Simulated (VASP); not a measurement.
# CuNiCO (P4/nmm) in VASP: single point with r2SCAN

Aim: the single point of CuNiCO with r2SCAN.

Program: VASP 6.6.1. These are calculated values, not measurements. Logs are shortened: lines on timing, memory, paths and dates and some standing lists are left out, and cuts for length are marked.

### 1 The cell of the first run

It takes space group P4/nmm (No. 129, tetragonal). The conventional cell has a = 3.402 Å, b = 3.402 Å, c = 7.695 Å, α = 90.00°, β = 90.00°, γ = 90.00°. Within 2.8 Å of Cu (site symmetry -4m2) lie 4 C at 2.08 Å and 4 Cu at 2.41 Å. Within 2.8 Å of C (site symmetry 4mm) lie 4 Cu at 2.08 Å. Ni (site symmetry -4m2) has 4 O at 1.79 Å and 4 Ni at 2.41 Å within 2.5 Å. Within 2.4 Å of O (site symmetry 4mm) lie 4 Ni at 1.79 Å.

### 2 Single point, r2SCAN

The input, POSCAR:

```
CuNiCO
1.0
    3.4018710700      0.0000000000      0.0000000000
    0.0000000000      3.4018710700      0.0000000000
    0.0000000000      0.0000000000      7.6949096800
Cu C Ni O
2 2 2 2
Direct
    0.7500000000      0.2500000000      0.5000000000
    0.2500000000      0.7500000000      0.5000000000
    0.2500000000      0.2500000000      0.3442000000
    0.7500000000      0.7500000000      0.6558000000
    0.2500000000      0.7500000000      0.0000000000
    0.7500000000      0.2500000000      0.0000000000
    0.2500000000      0.2500000000      0.9256000000
    0.7500000000      0.7500000000      0.0744000000
```

The input, INCAR.step1:

```
ALGO     = Normal         # electronic algorithm
EDIFF    = 1E-4           # SCF threshold, eV
ENCUT    = 520            # plane-wave cutoff, eV
GGA      = PE             # functional
ISMEAR   = -1             # smearing method
LASPH    = True           # aspherical terms in the spheres
LCHARG   = False          # write CHGCAR
LREAL    = False          # projectors in reciprocal space
LWAVE    = True           # write WAVECAR
NBANDS   = 41             # bands
NELM     = 60             # most SCF steps
PREC     = Accurate       # precision mode
SIGMA    = 0.1            # smearing width, eV
```

The input, INCAR.step2:

```
ALGO     = Normal         # electronic algorithm
EDIFF    = 1E-6           # SCF threshold, eV
ENCUT    = 520            # plane-wave cutoff, eV
ISIF     = 2              # what is computed and relaxed
ISMEAR   = -1             # smearing method
ISTART   = 1            
LASPH    = True           # aspherical terms in the spheres
LCHARG   = False          # write CHGCAR
LMIXTAU  = True         
LREAL    = False          # projectors in reciprocal space
LWAVE    = False          # write WAVECAR
METAGGA  = R2SCAN         # meta-GGA
NBANDS   = 41             # bands
NELM     = 60             # most SCF steps
PREC     = Accurate       # precision mode
SIGMA    = 0.1            # smearing width, eV
```

The input, KPOINTS:

```
k-points
0
Gamma
  10 10 5
```

Potentials or basis: VASP PAW PBE potentials, release 64 (Cu, C, Ni, O).

The run is started by

```console
$ cat potpaw_PBE.64/Cu/POTCAR potpaw_PBE.64/C/POTCAR potpaw_PBE.64/Ni/POTCAR potpaw_PBE.64/O/POTCAR > POTCAR
$ cp INCAR.step1 INCAR
$ mpirun -np 1 vasp_std > vasp.out
$ cp INCAR.step2 INCAR
$ mpirun -np 1 vasp_std > vasp.out
```

OUTCAR:

```text
EDIFF = 1E-6
   ENCUT = 520
   ISIF = 2
   ISMEAR = -1
   ISTART = 1
   LASPH = True
   LREAL = False
   METAGGA = R2SCAN
   NELM = 60
   PREC = Accurate

 ion  position               nearest neighbor table
   1  0.750  0.250  0.500-   3 2.08   4 2.08   4 2.08   3 2.08   2 2.41   2 2.41   2 2.41   2 2.41

   2  0.250  0.750  0.500-   3 2.08   4 2.08   3 2.08   4 2.08   1 2.41   1 2.41   1 2.41   1 2.41

   3  0.250  0.250  0.344-   1 2.08   2 2.08   2 2.08   1 2.08
   4  0.750  0.750  0.656-   1 2.08   2 2.08   1 2.08   2 2.08
   5  0.250  0.750  0.000-   7 1.79   8 1.79   7 1.79   8 1.79   6 2.41   6 2.41   6 2.41   6 2.41

   6  0.750  0.250  0.000-   7 1.79   8 1.79   8 1.79   7 1.79   5 2.41   5 2.41   5 2.41   5 2.41

   7  0.250  0.250  0.926-   5 1.79   6 1.79   5 1.79   6 1.79
   8  0.750  0.750  0.074-   5 1.79   6 1.79   6 1.79   5 1.79

  LATTYP: Found a simple tetragonal cell.
 ALAT       =     3.4018710700
 C/A-ratio  =     2.2619639374

  Lattice vectors:

 A1 = (   3.4018710700,   0.0000000000,   0.0000000000)
 A2 = (   0.0000000000,   3.4018710700,   0.0000000000)
 A3 = (   0.0000000000,   0.0000000000,   7.6949096800)

Analysis of symmetry for initial positions (statically):
=====================================================================
 Subroutine PRICEL returns:
 Original cell was already a primitive cell.

 Routine SETGRP: Setting up the symmetry group for a
 simple tetragonal supercell.

 Subroutine GETGRP returns: Found 16 space group operations
 (whereof  4 operations were pure point group operations)
 out of a pool of 16 trial point group operations.

The static configuration has the point symmetry C_2h.
 The point group associated with its full space group is D_4h.

Analysis of symmetry for dynamics (positions and initial velocities):
=====================================================================
 Subroutine PRICEL returns:
 Original cell was already a primitive cell.

 Routine SETGRP: Setting up the symmetry group for a
 simple tetragonal supercell.

 Subroutine GETGRP returns: Found 16 space group operations
 (whereof  4 operations were pure point group operations)
 out of a pool of 16 trial point group operations.

The dynamic configuration has the point symmetry C_2h.
 The point group associated with its full space group is D_4h.

 Subroutine INISYM returns: Found 16 space group operations
 (whereof  4 operations are pure point group operations),
 and found     1 'primitive' translations

----------------------------------------------------------------------------------------

                                     Primitive cell

  volume of cell :      89.0511

  direct lattice vectors                    reciprocal lattice vectors
     3.401871070  0.000000000  0.000000000     0.293955879  0.000000000  0.000000000
     0.000000000  3.401871070  0.000000000     0.000000000  0.293955879  0.000000000
     0.000000000  0.000000000  7.694909680     0.000000000  0.000000000  0.129956041

  length of vectors
     3.401871070  3.401871070  7.694909680     0.293955879  0.293955879  0.129956041

  position of ions in fractional coordinates (direct lattice)
     0.750000000  0.250000000  0.500000000
     0.250000000  0.750000000  0.500000000
     0.250000000  0.250000000  0.344200000
     0.750000000  0.750000000  0.655800000
     0.250000000  0.750000000  0.000000000
     0.750000000  0.250000000  0.000000000
     0.250000000  0.250000000  0.925600000
     0.750000000  0.750000000  0.074400000

  ion indices of the primitive-cell ions
   primitive index   ion index
                 1           1
                 2           2
                 3           3
                 4           4
                 5           5
                 6           6
                 7           7
                 8           8

----------------------------------------------------------------------------------------

 KPOINTS: k-points

Automatic generation of k-mesh.
 Grid dimensions read from file:
 generate k-points for:   10   10    5

 Generating k-lattice:

  Cartesian coordinates                     Fractional coordinates (reciprocal lattice)
     0.029395588  0.000000000  0.000000000     0.100000000  0.000000000  0.000000000
     0.000000000  0.029395588  0.000000000     0.000000000  0.100000000  0.000000000
     0.000000000  0.000000000  0.025991208     0.000000000  0.000000000  0.200000000

  Length of vectors
     0.029395588  0.029395588  0.025991208

  Shift w.r.t. Gamma in fractional coordinates (k-lattice)
     0.000000000  0.000000000  0.000000000

 Subroutine IBZKPT returns following result:
 ===========================================

 Found     63 irreducible k-points:

 Following reciprocal coordinates:
            Coordinates               Weight
  0.000000  0.000000  0.000000      1.000000
  0.100000  0.000000  0.000000      4.000000
  0.200000  0.000000  0.000000      4.000000
  0.300000  0.000000  0.000000      4.000000
  0.400000  0.000000  0.000000      4.000000
  0.500000  0.000000  0.000000      2.000000
[... 16 lines left out ...]
  0.100000  0.000000  0.200000      8.000000
  0.200000  0.000000  0.200000      8.000000
 [... further k-points ...]
   k-points           NKPTS =     63   k-points in BZ     NKDIM =     63   number of bands    NBANDS=     41
   number of dos      NEDOS =    301   number of ions     NIONS =      8
   total plane-waves  NPLWV =  47040
   dimension x,y,z NGX =    28 NGY =   28 NGZ =   60
   dimension x,y,z NGXF=    56 NGYF=   56 NGZF=  120
   ions per type =               2   2   2   2
   NGX,Y,Z   is equivalent  to a cutoff of  13.68, 13.68, 12.96 a.u.
   NGXF,Y,Z  is equivalent  to a cutoff of  27.37, 27.37, 25.93 a.u.
 SYSTEM =  unknown system
   PREC   = accura    normal or accurate (medium, high low for compatibility)
   ISTART =      1    job   : 0-new  1-cont  2-samecut
   ICHARG =      0    charge: 1-file 2-atom 10-const
   ISPIN  =      1    spin polarized calculation?
   LNONCOLLINEAR =      F non collinear calculations
   LSORBIT =      F    spin-orbit coupling
   LASPH  =      T    aspherical Exc in radial PAW
   ENCUT  =  520.0 eV  38.22 Ry    6.18 a.u.   6.33  6.33 14.31*2*pi/ulx,y,z
   NELM   =     60;   NELMIN=  2; NELMDL=  0     # of ELM steps
   EDIFF  = 0.1E-05   stopping-criterion for ELM
   LREAL  =      F    real-space projection
   EDIFFG = 0.1E-04   stopping-criterion for IOM
   NSW    =      0    number of steps for IOM
   IBRION =     -1    ionic relax: 0-MD 1-quasi-New 2-CG
   NFREE  =      0    steps in history (QN), initial steepest desc. (CG)
   ISIF   =      2    stress and relaxation
   ISYM   =      2    0-nonsym 1-usesym 2-fastsym
   POTIM  = 0.5000    time-step for ionic-motion
   TEBEG  =    0.0;   TEEND  =   0.0 temperature during run
   PSTRESS=    0.0 pullay stress
   NELECT =      62.0000    total number of electrons
   NUPDOWN=      -1.0000    fix difference up-down
   EMIN   =  10.00;   EMAX   =-10.00  energy-range for DOS
   EFERMI =   0.00;   METHOD = LEGACY
   ISMEAR =    -1;   SIGMA  =   0.10  broadening in eV -4-tet -1-fermi 0-gaus
   EFERMI_NEDOS =   21; number of points for ismear=-14 and -15
   IALGO  =     38    algorithm
   IMIX   =      4    mixing-type and parameters
     AMIX     =   0.40;   BMIX     =  1.00
     AMIX_MAG =   1.60;   BMIX_MAG =  1.00
  volume/ion in A,a.u.               =      11.13        75.12
  Fermi-wavevector in a.u.,A,eV,Ry     =   1.450972  2.741939 28.644608  2.105319
  Thomas-Fermi vector in A             =   2.568523
   LORBIT       =      0    0 simple, 1 ext, 2 COOP (PROOUT), +10 PAW based schemes
   METAGGA = R2SCAN    functional components
   LHFCALC =     F    Hartree Fock is set to
   AEXX    =    0.0000 exact exchange contribution
   IVDW    =     0    specifies the selected vdW correction
   LEPSILON=     F    determine dielectric tensor
   LRPA    =     F    only Hartree local field effects (RPA)
 non-spin polarized calculation
  energy-cutoff  :      520.00
  volume of cell :       89.05
 maximum number of plane-waves:      2423
 NGX is ok and might be reduce to    28
   NGX = 13   NGY = 13   NGZ = 29

 number of electron      62.0000015 magnetization

 Free energy of the ion-electron system (eV)
  ---------------------------------------------------
  ext. energy  EPLUGINS =         0.00000000
  ---------------------------------------------------
  free energy    TOTEN  =       -70.16754239 eV

  energy without entropy =      -70.03643286  energy(sigma->0) =      -70.10198763

 E-fermi :   5.3209     XC(G=0): -12.0471

 val. band max:        5.3194261758   @ k =   0.1000   0.0000   0.4000
 cond. band min:       5.3244108387   @ k =   0.4000   0.3000   0.4000
 fundamental gap:      0.0049846629
 Fermi energy:         5.3209239223

 k-point     1 :       0.0000    0.0000    0.0000
  band No.  band energies     occupation
      1     -17.6118      2.00000
      2     -16.4230      2.00000
      3      -7.5973      2.00000
      4      -5.7378      2.00000
      5      -2.0858      2.00000
      6      -2.0858      2.00000
[... 33 lines left out ...]
     40      14.0593      0.00000
     41      14.0846      0.00000

 k-point     2 :       0.1000    0.0000    0.0000
  band No.  band energies     occupation
      1     -17.5554      2.00000
      2     -16.4182      2.00000
      3      -7.5072      2.00000
      4      -5.7188      2.00000
      5      -2.2270      2.00000
      6      -2.1053      2.00000
[... 33 lines left out ...]
     40      13.9737      0.00000
     41      14.3544      0.00000

 k-point     3 :       0.2000    0.0000    0.0000
  band No.  band energies     occupation
      1     -17.3967      2.00000
      2     -16.4144      2.00000
      3      -7.2497      2.00000
      4      -5.6808      2.00000
      5      -2.4949      2.00000
      6      -2.2926      2.00000
[... 33 lines left out ...]
     40      13.5435      0.00000
     41      15.0460      0.00000

 k-point     4 :       0.3000    0.0000    0.0000
  band No.  band energies     occupation
      1     -17.1670      2.00000
      2     -16.4389      2.00000
      3      -6.8653      2.00000
      4      -5.6776      2.00000
      5      -2.7822      2.00000
      6      -2.7159      2.00000
[... 825 lines left out ...]
     40      14.0987      0.00000
     41      14.1819      0.00000

 k-point    23 :       0.1000    0.0000    0.2000
  band No.  band energies     occupation
      1     -17.5554      2.00000
      2     -16.4182      2.00000
      3      -7.5157      2.00000
      4      -5.6992      2.00000
      5      -2.2271      2.00000
      6      -2.1057      2.00000
[... 33 lines left out ...]
     40      14.1467      0.00000
     41      14.3875      0.00000

 k-point    24 :       0.2000    0.0000    0.2000
  band No.  band energies     occupation
      1     -17.3967      2.00000
      2     -16.4144      2.00000
      3      -7.2579      2.00000
      4      -5.6643      2.00000
      5      -2.4964      2.00000
      6      -2.2886      2.00000
[... 33 lines left out ...]
     40      13.9185      0.00000
     41      15.0360      0.00000

 [... further k-points ...]

------------------------ aborting loop because EDIFF is reached ----------------------------------------

  FORCE on cell =-STRESS in cart. coord.  units (eV):
  Direction    XX          YY          ZZ          XY          YZ          ZX
  --------------------------------------------------------------------------------------
  -------------------------------------------------------------------------------------
  Total       15.7323950     15.7323950     -6.9174656     -0.0000000      0.0000000     -0.0000000
  in kB      283.0519801    283.0519801   -124.4567228     -0.0000000      0.0000000     -0.0000000
  external PRESSURE =     147.2157458 kB  Pullay stress =       0.0000000 kB

 VOLUME and BASIS-vectors are now :
 -----------------------------------------------------------------------------
  energy-cutoff  :      520.00
  volume of cell :       89.05
      direct lattice vectors                 reciprocal lattice vectors
     3.401871070  0.000000000  0.000000000     0.293955879  0.000000000  0.000000000
     0.000000000  3.401871070  0.000000000     0.000000000  0.293955879  0.000000000
     0.000000000  0.000000000  7.694909680     0.000000000  0.000000000  0.129956041

 POSITION                                       TOTAL-FORCE (eV/Angst)
 -----------------------------------------------------------------------------------
      2.55140      0.85047      3.84745         0.000000     -0.000000     -0.000000
      0.85047      2.55140      3.84745        -0.000000      0.000000     -0.000000
      0.85047      0.85047      2.64859        -0.000000     -0.000000      2.481223
      2.55140      2.55140      5.04632         0.000000     -0.000000     -2.481223
      0.85047      2.55140      0.00000         0.000000     -0.000000     -0.000000
      2.55140      0.85047      0.00000        -0.000000     -0.000000     -0.000000
      0.85047      0.85047      7.12241        -0.000000      0.000000     -0.560916
      2.55140      2.55140      0.57250         0.000000      0.000000      0.560916
 -----------------------------------------------------------------------------------
    total drift:                                0.000000      0.000000     -0.000000

  FREE ENERGIE OF THE ION-ELECTRON SYSTEM (eV)
  ---------------------------------------------------
  free  energy   TOTEN  =       -70.1675423877 eV

  energy  without entropy=      -70.0364328649  energy(sigma->0) =      -70.10198763
```

It took 9.5 min on 1 thread of Intel Xeon Platinum 8488C (Sapphire Rapids), shared host; peak memory 0.36 GiB.

What came out:

| Property | Result |
| --- | --- |
| Free energy | -70.1675 eV |
| Pressure | 14.7 GPa |
| Largest force | 2.481 eV/Å |
| Band gap on the k mesh | zero (bands 31 and 32 overlap by 1.70 eV) |

Forces on the atoms (eV/Å):
```
Cu   0.000  0.000  0.000
Cu   0.000  0.000  0.000
C    0.000  0.000  2.481
C    0.000  0.000 -2.481
Ni   0.000  0.000  0.000
Ni   0.000  0.000  0.000
O    0.000  0.000 -0.561
O    0.000  0.000  0.561
```

Caveat: the stress differs along the axes, from -12 to 28 GPa; the PAW data sets were made with another functional, which shifts forces and pressure a little; the run has no spin polarisation. With open d or f shells a metallic result of r2SCAN can be an artefact of self-interaction; +U or a hybrid may open a gap.
